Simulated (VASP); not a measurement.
Here is a VASP 6.6.1 calculation.

POSCAR

```
KI
1.0
   10.4000000000      0.0000000000      0.0000000000
    0.0000000000      9.3000000000      0.0000000000
    0.0000000000      0.0000000000      6.5089536489
K I
1 1
Direct
    0.4994426567      0.5000000000      0.0000000000
    0.5005573433      0.5000000000      0.5000000000
```

File INCAR.step1:

```
SYSTEM = KI
ALGO     = Normal         ! electronic algorithm
EDIFF    = 1E-4           ! SCF threshold, eV
ENCUT    = 520            ! plane-wave cutoff, eV
GGA      = PE             ! functional
ISMEAR   = 0              ! smearing method
ISPIN    = 2              ! spin polarisation
LASPH    = .TRUE.         ! aspherical terms in the spheres
LCHARG   = .FALSE.        ! write CHGCAR
LREAL    = .FALSE.        ! projectors in reciprocal space
LWAVE    = .TRUE.         ! write WAVECAR
MAGMOM   = 0.5 0.5        ! initial moments
NBANDS   = 19             ! bands
NELM     = 150            ! most SCF steps
PREC     = Accurate       ! precision mode
SIGMA    = 0.05           ! smearing width, eV
```

The input INCAR.step2:

```
SYSTEM = KI
ALGO     = Normal         ! electronic algorithm
EDIFF    = 1E-7           ! SCF threshold, eV
ENCUT    = 520            ! plane-wave cutoff, eV
ISIF     = 2              ! what is computed and relaxed
ISMEAR   = 0              ! smearing method
ISPIN    = 2              ! spin polarisation
ISTART   = 1            
LASPH    = .TRUE.         ! aspherical terms in the spheres
LCHARG   = .FALSE.        ! write CHGCAR
LMIXTAU  = .TRUE.       
LORBIT   = 11             ! projections on sites
LREAL    = .FALSE.        ! projectors in reciprocal space
LWAVE    = .FALSE.        ! write WAVECAR
MAGMOM   = 0.5 0.5        ! initial moments
METAGGA  = R2SCAN         ! meta-GGA
NBANDS   = 19             ! bands
NELM     = 150            ! most SCF steps
PREC     = Accurate       ! precision mode
SIGMA    = 0.05           ! smearing width, eV
```

The input KPOINTS:

```
k-points
0
G
  1 1 11
  0 0 0
```

Potentials or basis: VASP PAW PBE potentials, release 64 (K_sv, I).

Run with:

```sh
$ cat potpaw_PBE.64/K_sv/POTCAR potpaw_PBE.64/I/POTCAR > POTCAR
$ cp INCAR.step1 INCAR
$ mpirun -np 1 vasp_std > vasp.out
$ cp INCAR.step2 INCAR
$ mpirun -np 1 vasp_std > vasp.out
```

(1) Predict the band gap on the k mesh.

(2) What does it give for the net moment?

Answers

(1) 4.68 eV.

(2) 0.00 μB per cell.

Caveat: spin-orbit coupling is left out, which moves the levels of the heavy elements.

The r2SCAN single point behind this (2 atoms in its input) needed 22 min of wall time on one MPI rank of Intel Xeon 6975P-C (Granite Rapids). The host was shared with other jobs, which can slow a run.
